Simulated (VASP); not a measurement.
A run of VASP 6.6.1 is set up as follows.

The input INCAR:

```
SYSTEM = CsH
PREC = Accurate ; ENCUT = 500
EDIFF = 1E-6 ; ISMEAR = 0
SIGMA = 0.01 ; LREAL = .False.
LASPH = .True. ; NELM = 120
ALGO = Normal ; ISIF = 2
LWAVE = .False. ; LCHARG = .False.
GGA = PS ; NBANDS = 12
ISYM = 0 ; GGA_COMPAT = .False.
```

File KPOINTS:

```
Automatic mesh
0
Gamma
  4 4 4
  0.5 0.5 0.5
```

The input POSCAR:

```
CsH
1.0
    0.0000000000      3.4951746506      3.4951746506
    3.4951746506      0.0000000000      3.4951746506
    3.4951746506      3.4951746506      0.0000000000
Cs H
1 1
Direct
    0.0000000000      0.0000000000      0.0000000000
    0.2500000000      0.2500000000      0.2500000000
```

Potentials or basis: VASP PAW PBE potentials, release 64 (Cs_sv, H).

Command:

```console
$ cat potpaw_PBE.64/Cs_sv/POTCAR potpaw_PBE.64/H/POTCAR > POTCAR
$ mpirun -np 1 vasp_std > vasp.out
```

Predict the pressure.

-0.4 GPa.

Predict the band gap on the k mesh.

2.96 eV (least direct gap 2.98 eV).

Caveat: the structure was generated, so it needn't be the stable form of CsH; the PAW data sets were made with another functional, which shifts forces and pressure a little; spin-orbit coupling is left out, which moves the levels of the heavy elements; a shifted mesh leaves out Γ, where band edges can lie. A k mesh can miss the band edges.

Timing: the PBEsol single point behind this (2 atoms in its input) took 2.1 min on one MPI rank of Intel Xeon 8481C. The host was shared, so the time is rough.
